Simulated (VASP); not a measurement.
# CdS (F-43m) in VASP: further runs

CdS is run at these levels: PBE; tasks: single point, relaxation of cell and atoms.

Program: VASP 6.6.1. These are calculated values, not measurements. Logs are shortened: lines on timing, memory, paths and dates and some standing lists are left out, and cuts for length are marked.

### Step 1. The cell of the first run

It takes space group F-43m (No. 216, cubic). Conventional cell: a = 5.388 Å, b = 5.388 Å, c = 5.388 Å, α = 90.00°, β = 90.00°, γ = 90.00°. Cd (site symmetry -43m) has 4 S at 2.33 Å within 3.1 Å. Within 3.1 Å of S (site symmetry -43m) lie 4 Cd at 2.33 Å.

### Step 2. Single point, PBE

Contents of INCAR:

```
  PREC = Accurate
  ENCUT = 500
  EDIFF = 1E-6
  ISMEAR = 0
  SIGMA = 0.1
  LREAL = False
  LASPH = True
  NELM = 120
  ALGO = Normal
  ISIF = 2
  LWAVE = False
  LCHARG = True
  GGA = PE
  LELF = True
  LVHAR = True
  NBANDS = 16
  GGA_COMPAT = False
```

Contents of KPOINTS:

```
regular mesh
0
Gamma
  6 6 6
```

Contents of POSCAR:

```
CdS
1.0
    0.0000000000      2.6939229339      2.6939229339
    2.6939229339      0.0000000000      2.6939229339
    2.6939229339      2.6939229339      0.0000000000
Cd S
1 1
Direct
    0.2500000000      0.2500000000      0.2500000000
    0.0000000000      0.0000000000      0.0000000000
```

Potentials or basis: VASP PAW PBE potentials, release 64 (Cd, S).

Run with:

```sh
> cat potpaw_PBE.64/Cd/POTCAR potpaw_PBE.64/S/POTCAR > POTCAR
> mpirun -np 1 vasp_std > vasp.out
```

OUTCAR:

```text
PREC = Accurate
   ENCUT = 500
   EDIFF = 1E-6
   ISMEAR = 0
   LREAL = False
   LASPH = True
   NELM = 120
   ISIF = 2
   GGA = PE

 ion  position               nearest neighbor table
   1  0.250  0.250  0.250-   2 2.33   2 2.33   2 2.33   2 2.33
   2  0.000  0.000  0.000-   1 2.33   1 2.33   1 2.33   1 2.33

  LATTYP: Found a face centered cubic cell.
 ALAT       =     5.3878458678

  Lattice vectors:

 A1 = (   0.0000000000,   2.6939229339,   2.6939229339)
 A2 = (   2.6939229339,   0.0000000000,   2.6939229339)
 A3 = (   2.6939229339,   2.6939229339,   0.0000000000)

Analysis of symmetry for initial positions (statically):
=====================================================================
 Subroutine PRICEL returns:
 Original cell was already a primitive cell.

 Routine SETGRP: Setting up the symmetry group for a
 face centered cubic supercell.

 Subroutine GETGRP returns: Found 24 space group operations
 (whereof 24 operations were pure point group operations)
 out of a pool of 48 trial point group operations.

The static configuration has the point symmetry T_d .

Analysis of symmetry for dynamics (positions and initial velocities):
=====================================================================
 Subroutine PRICEL returns:
 Original cell was already a primitive cell.

 Routine SETGRP: Setting up the symmetry group for a
 face centered cubic supercell.

 Subroutine GETGRP returns: Found 24 space group operations
 (whereof 24 operations were pure point group operations)
 out of a pool of 48 trial point group operations.

The dynamic configuration has the point symmetry T_d .

 Subroutine INISYM returns: Found 24 space group operations
 (whereof 24 operations are pure point group operations),
 and found     1 'primitive' translations

----------------------------------------------------------------------------------------

                                     Primitive cell

  volume of cell :      39.1008

  direct lattice vectors                    reciprocal lattice vectors
     0.000000000  2.693922934  2.693922934    -0.185602934  0.185602934  0.185602934
     2.693922934  0.000000000  2.693922934     0.185602934 -0.185602934  0.185602934
     2.693922934  2.693922934  0.000000000     0.185602934  0.185602934 -0.185602934

  length of vectors
     3.809782349  3.809782349  3.809782349     0.321473711  0.321473711  0.321473711

  position of ions in fractional coordinates (direct lattice)
     0.250000000  0.250000000  0.250000000
     0.000000000  0.000000000  0.000000000

  ion indices of the primitive-cell ions
   primitive index   ion index
                 1           1
                 2           2

----------------------------------------------------------------------------------------

 KPOINTS: regular mesh

Automatic generation of k-mesh.
 Grid dimensions read from file:
 generate k-points for:    6    6    6

 Generating k-lattice:

  Cartesian coordinates                     Fractional coordinates (reciprocal lattice)
    -0.030933822  0.030933822  0.030933822     0.166666667  0.000000000  0.000000000
     0.030933822 -0.030933822  0.030933822     0.000000000  0.166666667  0.000000000
     0.030933822  0.030933822 -0.030933822     0.000000000  0.000000000  0.166666667

  Length of vectors
     0.053578952  0.053578952  0.053578952

  Shift w.r.t. Gamma in fractional coordinates (k-lattice)
     0.000000000  0.000000000  0.000000000

 Subroutine IBZKPT returns following result:
 ===========================================

 Found     16 irreducible k-points:

 Following reciprocal coordinates:
            Coordinates               Weight
  0.000000  0.000000  0.000000      1.000000
  0.166667  0.000000  0.000000      8.000000
  0.333333  0.000000  0.000000      8.000000
  0.500000  0.000000  0.000000      4.000000
  0.166667  0.166667  0.000000      6.000000
  0.333333  0.166667  0.000000     24.000000
[... 8 lines left out ...]
 -0.333333  0.333333  0.166667     24.000000
 -0.333333  0.500000  0.166667     12.000000
   k-points           NKPTS =     16   k-points in BZ     NKDIM =     16   number of bands    NBANDS=     16
   number of dos      NEDOS =    301   number of ions     NIONS =      2
   total plane-waves  NPLWV =  21952
   dimension x,y,z NGX =    28 NGY =   28 NGZ =   28
   dimension x,y,z NGXF=    56 NGYF=   56 NGZF=   56
   ions per type =               1   1
   NGX,Y,Z   is equivalent  to a cutoff of  12.22, 12.22, 12.22 a.u.
   NGXF,Y,Z  is equivalent  to a cutoff of  24.44, 24.44, 24.44 a.u.
 SYSTEM =  unknown system
   PREC   = accura    normal or accurate (medium, high low for compatibility)
   ISTART =      0    job   : 0-new  1-cont  2-samecut
   ICHARG =      2    charge: 1-file 2-atom 10-const
   ISPIN  =      1    spin polarized calculation?
   LNONCOLLINEAR =      F non collinear calculations
   LSORBIT =      F    spin-orbit coupling
   LASPH  =      T    aspherical Exc in radial PAW
   ENCUT  =  500.0 eV  36.75 Ry    6.06 a.u.   6.95  6.95  6.95*2*pi/ulx,y,z
   NELM   =    120;   NELMIN=  2; NELMDL= -5     # of ELM steps
   EDIFF  = 0.1E-05   stopping-criterion for ELM
   LREAL  =      F    real-space projection
   EDIFFG = 0.1E-04   stopping-criterion for IOM
   NSW    =      0    number of steps for IOM
   IBRION =     -1    ionic relax: 0-MD 1-quasi-New 2-CG
   NFREE  =      0    steps in history (QN), initial steepest desc. (CG)
   ISIF   =      2    stress and relaxation
   ISYM   =      2    0-nonsym 1-usesym 2-fastsym
   POTIM  = 0.5000    time-step for ionic-motion
   TEBEG  =    0.0;   TEEND  =   0.0 temperature during run
   PSTRESS=    0.0 pullay stress
   NELECT =      18.0000    total number of electrons
   NUPDOWN=      -1.0000    fix difference up-down
   EMIN   =  10.00;   EMAX   =-10.00  energy-range for DOS
   EFERMI =   0.00;   METHOD = LEGACY
   ISMEAR =     0;   SIGMA  =   0.10  broadening in eV -4-tet -1-fermi 0-gaus
   EFERMI_NEDOS =   21; number of points for ismear=-14 and -15
   IALGO  =     38    algorithm
   IMIX   =      4    mixing-type and parameters
     AMIX     =   0.40;   BMIX     =  1.00
     AMIX_MAG =   1.60;   BMIX_MAG =  1.00
  volume/ion in A,a.u.               =      19.55       131.93
  Fermi-wavevector in a.u.,A,eV,Ry     =   1.264068  2.388742 21.740319  1.597868
  Thomas-Fermi vector in A             =   2.397393
   LORBIT       =      0    0 simple, 1 ext, 2 COOP (PROOUT), +10 PAW based schemes
   GGA     = PE    functional components
   LHFCALC =     F    Hartree Fock is set to
   AEXX    =    0.0000 exact exchange contribution
   IVDW    =     0    specifies the selected vdW correction
   LEPSILON=     F    determine dielectric tensor
   LRPA    =     F    only Hartree local field effects (RPA)
 non-spin polarized calculation
 Gauss-broadening in eV      SIGMA  =   0.10
  energy-cutoff  :      500.00
  volume of cell :       39.10
 maximum number of plane-waves:      1018
   NGX = 13   NGY = 13   NGZ = 13

 number of electron      18.0000008 magnetization

 Free energy of the ion-electron system (eV)
  ---------------------------------------------------
  ext. energy  EPLUGINS =         0.00000000
  ---------------------------------------------------
  free energy    TOTEN  =        -5.18633582 eV

  energy without entropy =       -5.18633582  energy(sigma->0) =       -5.18633582

 E-fermi :   4.1776     XC(G=0): -10.3171

 val. band max:        3.7391838519   @ k =   0.0000   0.0000   0.0000
 cond. band min:       5.3523908532   @ k =   0.0000   0.0000   0.0000
 fundamental gap:      1.6132070013
 Fermi energy:         4.1776443017

 k-point     1 :       0.0000    0.0000    0.0000
  band No.  band energies     occupation
      1     -10.4392      2.00000
      2      -5.2663      2.00000
      3      -5.2663      2.00000
      4      -5.2663      2.00000
      5      -4.3852      2.00000
      6      -4.3852      2.00000
[... 8 lines left out ...]
     15      15.4924      0.00000
     16      16.3981      0.00000

 k-point     2 :       0.1667    0.0000    0.0000
  band No.  band energies     occupation
      1     -10.2680      2.00000
      2      -5.2004      2.00000
      3      -5.2004      2.00000
      4      -5.1580      2.00000
      5      -4.3884      2.00000
      6      -4.3884      2.00000
[... 8 lines left out ...]
     15      14.5616      0.00000
     16      16.1652      0.00000

 k-point     3 :       0.3333    0.0000    0.0000
  band No.  band energies     occupation
      1      -9.9224      2.00000
      2      -5.0937      2.00000
      3      -5.0937      2.00000
      4      -4.6256      2.00000
      5      -4.3546      2.00000
      6      -4.3546      2.00000
[... 8 lines left out ...]
     15      15.1145      0.00000
     16      15.3611      0.00000

 k-point     4 :       0.5000    0.0000    0.0000
  band No.  band energies     occupation
      1      -9.7521      2.00000
      2      -5.0582      2.00000
      3      -5.0582      2.00000
      4      -4.3111      2.00000
      5      -4.3111      2.00000
      6      -3.7522      2.00000
[... 8 lines left out ...]
     15      16.6931      0.00000
     16      16.6931      0.00000

 k-point     5 :       0.1667    0.1667    0.0000
  band No.  band energies     occupation
      1     -10.2114      2.00000
      2      -5.2094      2.00000
      3      -5.1343      2.00000
      4      -5.1343      2.00000
      5      -4.4399      2.00000
      6      -4.3423      2.00000
[... 8 lines left out ...]
     15      15.5965      0.00000
     16      18.4884      0.00000

 k-point     6 :       0.3333    0.1667    0.0000
  band No.  band energies     occupation
      1      -9.9251      2.00000
      2      -5.0927      2.00000
      3      -5.0038      2.00000
      4      -4.8545      2.00000
      5      -4.3881      2.00000
      6      -4.3035      2.00000
[... 8 lines left out ...]
     15      15.8451      0.00000
     16      17.5195      0.00000

 k-point     7 :       0.5000    0.1667    0.0000
  band No.  band energies     occupation
      1      -9.7009      2.00000
      2      -5.0334      2.00000
      3      -4.9522      2.00000
      4      -4.4827      2.00000
      5      -4.2992      2.00000
      6      -3.7688      2.00000
[... 8 lines left out ...]
     15      16.7374      0.00000
     16      17.4913      0.00000

 k-point     8 :      -0.3333    0.1667    0.0000
  band No.  band energies     occupation
      1      -9.7561      2.00000
      2      -5.0302      2.00000
      3      -4.9955      2.00000
      4      -4.4578      2.00000
      5      -4.3862      2.00000
      6      -4.0404      2.00000
[... 8 lines left out ...]
     15      16.5587      0.00000
     16      17.4334      0.00000

 k-point     9 :      -0.1667    0.1667    0.0000
  band No.  band energies     occupation
      1     -10.0387      2.00000
      2      -5.1193      2.00000
      3      -5.0924      2.00000
      4      -4.9451      2.00000
      5      -4.4291      2.00000
      6      -4.3204      2.00000
[... 8 lines left out ...]
     15      15.5887      0.00000
     16      17.7103      0.00000

 k-point    10 :       0.3333    0.3333    0.0000
  band No.  band energies     occupation
      1      -9.7579      2.00000
      2      -5.0365      2.00000
      3      -4.8191      2.00000
      4      -4.8191      2.00000
      5      -4.2970      2.00000
      6      -4.2555      2.00000
[... 8 lines left out ...]
     15      15.8464      0.00000
     16      20.3689      0.00000

 k-point    11 :       0.5000    0.3333    0.0000
  band No.  band energies     occupation
      1      -9.5955      2.00000
      2      -4.9905      2.00000
      3      -4.7312      2.00000
      4      -4.6653      2.00000
      5      -4.2559      2.00000
      6      -3.7286      2.00000
[... 8 lines left out ...]
     15      16.7980      0.00000
     16      18.4119      0.00000

 k-point    12 :      -0.3333    0.3333    0.0000
  band No.  band energies     occupation
      1      -9.5968      2.00000
      2      -4.9896      2.00000
      3      -4.8089      2.00000
      4      -4.5030      2.00000
      5      -4.3471      2.00000
      6      -3.4515      2.00000
[... 8 lines left out ...]
     15      15.4924      0.00000
     16      19.4161      0.00000

 k-point    13 :       0.5000    0.5000    0.0000
  band No.  band energies     occupation
      1      -9.5414      2.00000
      2      -5.0295      2.00000
      3      -4.6248      2.00000
      4      -4.6248      2.00000
      5      -4.2115      2.00000
      6      -3.6802      2.00000
[... 8 lines left out ...]
     15      15.9997      0.00000
     16      17.7999      0.00000

 k-point    14 :       0.5000    0.3333    0.1667
  band No.  band energies     occupation
      1      -9.7033      2.00000
      2      -4.9638      2.00000
      3      -4.9317      2.00000
      4      -4.6323      2.00000
      5      -4.3158      2.00000
      6      -4.0088      2.00000
[... 8 lines left out ...]
     15      17.2855      0.00000
     16      18.2743      0.00000

 k-point    15 :      -0.3333    0.3333    0.1667
  band No.  band energies     occupation
      1      -9.5968      2.00000
      2      -4.9591      2.00000
      3      -4.8532      2.00000
      4      -4.4790      2.00000
      5      -4.3643      2.00000
      6      -3.4246      2.00000
[... 8 lines left out ...]
     15      16.9649      0.00000
     16      17.8967      0.00000

 k-point    16 :      -0.3333    0.5000    0.1667
  band No.  band energies     occupation
      1      -9.5445      2.00000
      2      -4.9476      2.00000
      3      -4.7629      2.00000
      4      -4.5447      2.00000
      5      -4.3133      2.00000
      6      -3.3580      2.00000
[... 8 lines left out ...]
     15      17.5833      0.00000
     16      17.9156      0.00000

------------------------ aborting loop because EDIFF is reached ----------------------------------------

  FORCE on cell =-STRESS in cart. coord.  units (eV):
  Direction    XX          YY          ZZ          XY          YZ          ZX
  --------------------------------------------------------------------------------------
  -------------------------------------------------------------------------------------
  Total        7.4086743      7.4086743      7.4086743      0.0000000     -0.0000000     -0.0000000
  in kB      303.5747083    303.5747083    303.5747083      0.0000000     -0.0000000     -0.0000000
  external PRESSURE =     303.5747083 kB  Pullay stress =       0.0000000 kB

 VOLUME and BASIS-vectors are now :
 -----------------------------------------------------------------------------
  energy-cutoff  :      500.00
  volume of cell :       39.10
      direct lattice vectors                 reciprocal lattice vectors
     0.000000000  2.693922934  2.693922934    -0.185602934  0.185602934  0.185602934
     2.693922934  0.000000000  2.693922934     0.185602934 -0.185602934  0.185602934
     2.693922934  2.693922934  0.000000000     0.185602934  0.185602934 -0.185602934

 POSITION                                       TOTAL-FORCE (eV/Angst)
 -----------------------------------------------------------------------------------
      1.34696      1.34696      1.34696         0.000000      0.000000      0.000000
      0.00000      0.00000      0.00000        -0.000000     -0.000000     -0.000000
 -----------------------------------------------------------------------------------
    total drift:                               -0.000000     -0.000000     -0.000000

  FREE ENERGIE OF THE ION-ELECTRON SYSTEM (eV)
  ---------------------------------------------------
  free  energy   TOTEN  =        -5.1863358217 eV

  energy  without entropy=       -5.1863358217  energy(sigma->0) =       -5.18633582
```

Run time: 16 s. Hardware: 1 thread of Intel Xeon 8259CL, shared host; peak memory 0.16 GiB.

What came out:

- Free energy: -5.1863 eV
- Pressure: 30.4 GPa
- Band gap on the k mesh: 1.61 eV

Caveat: the cell stands under pressure.

### Step 3. Single point, PBE

This run uses another cell than the first one, of 25.92 Å³/atom.

Contents of INCAR:

```
ALGO = Normal ; EDIFF = 1E-6
ENCUT = 500 ; GGA = PE
GGA_COMPAT = False ; ISIF = 2
ISMEAR = 0 ; LASPH = True
LCHARG = False ; LREAL = False
LWAVE = False ; NBANDS = 16
NELM = 120 ; PREC = Accurate
SIGMA = 0.1
```

Contents of KPOINTS:

```
k-points
0
Gamma
  6 6 6
```

Contents of POSCAR:

```
CdS
1.0
    0.0000000000      2.9593622266      2.9593622266
    2.9593622266      0.0000000000      2.9593622266
    2.9593622266      2.9593622266      0.0000000000
Cd S
1 1
Direct
    0.2500000000      0.2500000000      0.2500000000
    0.0000000000      0.0000000000      0.0000000000
```

Potentials or basis: VASP PAW PBE potentials, release 64 (Cd, S).

Run with:

```sh
> cat potpaw_PBE.64/Cd/POTCAR potpaw_PBE.64/S/POTCAR > POTCAR
> mpirun -np 1 vasp_std > vasp.out
```

Run time: 18 s. Hardware: 1 thread of Intel Xeon 8259CL, shared host; peak memory 0.18 GiB.

Results (log left out):

| Quantity | Value |
| --- | --- |
| Free energy | -6.1445 eV |
| Pressure | 0.5 GPa |
| Band gap on the k mesh | 1.05 eV |

Levels at points of the mesh, in eV from the valence-band top:
```tsv
k point	band 6	band 7	band 8	band 9	band 10	band 11	band 12	band 13
(0.00, 0.00, 0.00)	-7.16	0.00	0.00	0.00	1.05	6.55	6.55	6.55
(0.50, 0.00, 0.00)	-6.82	-4.14	-0.69	-0.69	2.94	7.00	7.00	7.34
(0.50, 0.50, 0.00)	-6.76	-3.76	-1.73	-1.73	3.62	4.29	9.05	10.52
```

### Step 4. Single point, PBE

This run uses another cell than the first one, of 26.02 Å³/atom.

Contents of INCAR:

```
PREC = Accurate
ENCUT = 500
EDIFF = 1E-6
ISMEAR = 0
SIGMA = 0.02
LREAL = F
LASPH = T
NELM = 120
ALGO = Normal
ISIF = 2
LWAVE = F
LCHARG = T
GGA = PE
LELF = T
LVHAR = T
NBANDS = 16
GGA_COMPAT = F
```

Contents of KPOINTS:

```
regular mesh
0
Gamma
  8 8 8
```

Contents of POSCAR:

```
CdS
1.0
    0.0000000000      2.9633251217      2.9633251217
    2.9633251217      0.0000000000      2.9633251217
    2.9633251217      2.9633251217      0.0000000000
Cd S
1 1
Direct
    0.2500000000      0.2500000000      0.2500000000
    0.0000000000      0.0000000000      0.0000000000
```

Run with:

```sh
> cat potpaw_PBE.64/Cd/POTCAR potpaw_PBE.64/S/POTCAR > POTCAR
> mpirun -np 1 vasp_std > vasp.out
```

Run time: 33 s. Hardware: 1 thread of Intel Xeon 8259CL, shared host; peak memory 0.18 GiB.

The run converged. Its results:

```yaml
Free_energy: -6.1471 eV
Pressure: 0.3 GPa
Band_gap_on_the_k_mesh: 1.04 eV
```

Levels at points of the mesh, in eV from the valence-band top:
```
           k point  band 6  band 7  band 8  band 9  band 10  band 11  band 12  band 13
(0.00, 0.00, 0.00)   -7.15    0.00    0.00    0.00     1.04     6.55     6.55     6.55
(0.50, 0.00, 0.00)   -6.81   -4.12   -0.69   -0.69     2.94     7.01     7.01     7.33
(0.50, 0.50, 0.00)   -6.75   -3.75   -1.72   -1.72     3.63     4.28     9.04    10.49
```

### Step 5. Single point, PBE

This run uses another cell than the first one, of 26.02 Å³/atom.

Contents of INCAR:

```
SYSTEM = CdS
PREC = Accurate
ENCUT = 500
EDIFF = 1E-6
ISMEAR = 0
SIGMA = 0.02
LREAL = .False.
LASPH = .True.
NELM = 120
ALGO = Normal
ISIF = 2
LWAVE = .False.
LCHARG = .False.
GGA = PE
NBANDS = 16
GGA_COMPAT = .False.
```

Contents of KPOINTS:

```
regular mesh
0
Gamma
  8 8 8
  0 0 0
```

POSCAR is that of step 4.

Run with:

```sh
> cat potpaw_PBE.64/Cd/POTCAR potpaw_PBE.64/S/POTCAR > POTCAR
> mpirun -np 1 vasp_std > vasp.out
```

It took 32 s on 1 thread of Intel Xeon 8259CL, shared host; peak memory 0.18 GiB.

Results (log left out):

```yaml
Free_energy: -6.1471 eV
Pressure: 0.3 GPa
Band_gap_on_the_k_mesh: 1.04 eV
```

Levels at points of the mesh, in eV from the valence-band top:
```csv
k point,band 6,band 7,band 8,band 9,band 10,band 11,band 12,band 13
"(0.00, 0.00, 0.00)",-7.15,0.00,0.00,0.00,1.04,6.55,6.55,6.55
"(0.50, 0.00, 0.00)",-6.81,-4.12,-0.69,-0.69,2.94,7.01,7.01,7.33
"(0.50, 0.50, 0.00)",-6.75,-3.75,-1.72,-1.72,3.63,4.28,9.04,10.49
```

[end of part 1 of 2]
